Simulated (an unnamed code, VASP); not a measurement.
# HfN in VASP and in the unnamed code

```
Hf N
1.0
     0.00000    2.19123    2.22512
     2.19123    0.00000    2.22512
     2.19123    2.19123    0.00000
Hf N
1 1
Direct
  0.00000 0.00000 0.00000
  0.50000 0.50000 0.50000
```

Change from the starting cell: strain -0.030 along x and y, -0.015 along z, atoms carried along.

Alike in both runs: task single point; functional r2SCAN; k mesh 18 × 18 × 18; occupations gaussian, width 0.15 eV; no spin polarisation.

|  | VASP | unnamed code |
| --- | --- | --- |
| version | VASP 6.6.1 | unnamed code |
| potentials or method | VASP PAW PBE potentials, release 64 (Hf_pv, N) | scalar-relativistic, plane waves, PAW |
| plane-wave cutoff (eV) | 520 | 500 |
| valence electrons in the cell | 15 | 31 |

|  | VASP | unnamed code | unnamed code less VASP |
| --- | --- | --- | --- |
| gap on the k mesh at the Fermi level (eV) | none | none | - |
| pressure (GPa) | 24.5 | 27.3 | +2.77 |
| traceless stress, the component that is largest in VASP (GPa) | -6.91 | -6.95 | -0.049 |

VASP's potentials were made for PBE, not for r2SCAN. A gap of «none» marks a metal or a gap that the smearing closes. VASP's potentials hold 15 valence electrons a cell and the unnamed code's 31, so a difference there can come from the potentials and not from the codes.

Neither program's run includes spin-orbit coupling.

How long it took:

|  | VASP | unnamed code |
| --- | --- | --- |
| wall time | not given | 61 s |
| run on | 1 core | 1 thread |
| processor | virtual AMD Turin | Intel Xeon at 2.5 GHz (Skylake/Cascade Lake) |
| launch command | `mpirun -np 1 vasp_std > vasp.out` | `dft run input.yaml --threads 1 --pin off --max-ram 2560MiB --backend cpu --events-out ev --progress --plain --runs-dir out` |

Each time is that of a single run on a shared host, so it is rough. A time includes anything else that the run computed. The unnamed code was a development build. These times show the scale of the cost.
